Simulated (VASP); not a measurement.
Set up this calculation in VASP 6.6.1, as the native input.

* Task: single point
* Functional: HF
* Potentials or basis: VASP PAW PBE potentials, release 64 (Ge_d, Be)
* Cutoff: 520 eV
* k mesh: 4 × 4 × 4
* Occupations: fermi-dirac, width 0.02 eV
* Spin: no spin polarisation
* Dipole correction: no
* Grid for exact exchange (PRECFOCK): Normal
* Further INCAR settings: ALGO = Normal; EDIFF = 1e-06; NBANDS = 16
* Share of exact exchange: 1

Be2Ge:

```
CELL_PARAMETERS angstrom
0.00000 2.67830 2.67830
2.67830 0.00000 2.67830
2.67830 2.67830 0.00000
ATOMIC_POSITIONS crystal
Ge 0.00000 0.00000 0.00000
Be 0.25000 0.25000 0.25000
Be 0.75000 0.75000 0.75000
```

One way to write it, as run:

POSCAR

```
Be2Ge
1.0
    0.0000000000      2.6783040144      2.6783040144
    2.6783040144      0.0000000000      2.6783040144
    2.6783040144      2.6783040144      0.0000000000
Ge Be
1 2
Direct
    0.0000000000      0.0000000000      0.0000000000
    0.2500000000      0.2500000000      0.2500000000
    0.7500000000      0.7500000000      0.7500000000
```

INCAR.step1

```
SYSTEM = Be2Ge
  ALGO = Normal
  EDIFF = 1E-5
  ENCUT = 520
  GGA = PE
  GGA_COMPAT = .False.
  ISIF = 2
  ISMEAR = -1
  LASPH = .True.
  LCHARG = .False.
  LREAL = .False.
  LWAVE = .True.
  NBANDS = 16
  NELM = 120
  PREC = Accurate
  SIGMA = 0.02
```

INCAR.step2

```
SYSTEM = Be2Ge
  AEXX = 1.0
  AGGAC = 0.0
  ALDAC = 0.0
  ALGO = Normal
  EDIFF = 1E-6
  ENCUT = 520
  GGA = PE
  GGA_COMPAT = .False.
  ISIF = 2
  ISMEAR = -1
  ISTART = 1
  LASPH = .True.
  LCHARG = .False.
  LHFCALC = .True.
  LREAL = .False.
  LWAVE = .False.
  NBANDS = 16
  NELM = 120
  PREC = Accurate
  PRECFOCK = Normal
  SIGMA = 0.02
```

KPOINTS

```
k-points
0
Gamma
  4 4 4
  0 0 0
```

Potentials or basis: VASP PAW PBE potentials, release 64 (Ge_d, Be).

Run with:

```bash
$ cat potpaw_PBE.64/Ge_d/POTCAR potpaw_PBE.64/Be/POTCAR > POTCAR
$ cp INCAR.step1 INCAR
$ mpirun -np 1 vasp_std > vasp.out
$ cp INCAR.step2 INCAR
$ mpirun -np 1 vasp_std > vasp.out
```

It gave:

The pressure is 7.2 GPa and the band gap on the k mesh is zero (bands 9 and 10 overlap by 2.17 eV).

Caveat: the k points lie up to 0.51 Å⁻¹ apart, too coarse for converged energies and pressures of a metal; the structure was generated, so it needn't be the stable form of Be2Ge; the PAW data sets were made with another functional, which shifts forces and pressure a little.

It took 17 min on 1 thread of Intel Xeon 8481C (shared host), peak memory 0.16 GiB.
